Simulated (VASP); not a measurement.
**Zr2Pb3C3: single point with PBE**

Zr2Pb3C3:

```
Zr Pb C
1.0
     5.27212    0.00000    0.00000
     0.00000    5.27212    0.00000
     0.00000    0.00000   10.04994
Zr Pb C
2 3 3
Direct
  0.50000 0.50000 0.79758
  0.50000 0.50000 0.20242
  0.50000 0.00000 0.00000
  0.00000 0.50000 0.00000
  0.50000 0.50000 0.50000
  0.00000 0.00000 0.06451
  0.00000 0.00000 0.93549
  0.50000 0.50000 0.00000
```

The cell was generated, and may not be a known phase.

* Program: VASP 6.6.1
* Task: single point
* Functional: PBE
* Potentials or basis: VASP PAW PBE potentials, release 64 (Zr_sv, Pb_d, C)
* Cutoff: 600 eV
* k mesh: 3 × 3 × 2
* Occupations: gaussian, width 0.2 eV
* Spin: no spin polarisation

```yaml
Pressure: 0.2 GPa
Largest_force: 0.115 eV/Å
Band_gap_on_the_k_mesh: zero (bands 39 and 40 overlap by 1.06 eV)
```

Forces on the atoms (eV/Å):
```
Zr   0.000  0.000 -0.014
Zr   0.000  0.000  0.014
Pb   0.000  0.000  0.000
Pb   0.000  0.000  0.000
Pb   0.000  0.000  0.000
C    0.000  0.000  0.115
C    0.000  0.000 -0.115
C    0.000  0.000  0.000
```

Stress tensor (GPa, compression positive):
```
0.01 0.00 0.00
0.00 0.01 0.00
0.00 0.00 0.58
```

Levels at points of the mesh, in eV from the Fermi level:
| k point | band 35 | band 36 | band 37 | band 38 | band 39 | band 40 | band 41 | band 42 | band 43 | band 44 |
| --- | --- | --- | --- | --- | --- | --- | --- | --- | --- | --- |
| (0.00, 0.00, 0.00) | -0.94 | -0.89 | -0.80 | 0.00 | 0.61 | 0.61 | 0.67 | 0.68 | 0.68 | 0.78 |
| (0.00, 0.00, 0.50) | -1.43 | -0.90 | -0.86 | -0.56 | 0.02 | 0.02 | 0.67 | 0.78 | 0.84 | 1.30 |

It took 5.4 min on 1 thread of Intel Xeon 8259CL, on a shared host, peak memory 0.42 GiB.

Caveat: the k points lie up to 0.40 Å⁻¹ apart, too coarse for converged energies and pressures of a metal; spin-orbit coupling is left out, which moves the levels of the heavy elements.
